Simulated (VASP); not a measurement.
**CoSi (NiAs type): single point with PBE**

CoSi (NiAs type):

```xyz
4
Lattice="2.2219 0.0000 0.0000 -1.1110 1.9243 0.0000 0.0000 0.0000 6.3953" Properties=species:S:1:pos:R:3 pbc="T T T"
Co    0.0000    0.0000    0.0000
Co    0.0000    0.0000    3.1976
Si    0.0000    1.2828    1.5988
Si    1.1110    0.6414    4.7965
```

```json
{
  "Program": "VASP 6.6.1",
  "Task": "single point",
  "Functional": "PBE",
  "Potentials or basis": "VASP PAW PBE potentials, release 64 (Co, Si)",
  "Cutoff": "520 eV",
  "k mesh": "12 × 12 × 7",
  "Occupations": "fermi-dirac, width 0.08 eV",
  "Spin": "no spin polarisation",
  "Dipole correction": "no",
  "Further INCAR settings": "ALGO = Normal; EDIFF = 1e-06; NBANDS = 21"
}
```

```json
{"Pressure": "298.1 GPa", "Band gap on the k mesh": "zero (bands 13 and 14 overlap by 2.69 eV)"}
```

Stress tensor (GPa, compression positive):
```
296.69   0.00   0.00
  0.00 296.69   0.00
  0.00   0.00 300.89
```

Levels at points of the mesh, in eV from the Fermi level:
```csv
k point,band 10,band 11,band 12,band 13,band 14,band 15,band 16,band 17
"(0.00, 0.00, 0.00)",-3.43,-2.04,-2.04,-1.74,-1.74,4.24,9.26,14.22
"(0.50, 0.00, 0.00)",-3.20,-2.79,0.25,0.26,0.85,2.28,3.75,5.33
```

Run time: 21 s on 1 thread of Intel(R) Xeon(R) 6975P-C (Granite Rapids) (shared host), peak memory 0.17 GiB.

Caveat: the cell stands under pressure; the run has no spin polarisation. Spin polarisation is off, so any magnetic state and its effect on volume and gap are missing.
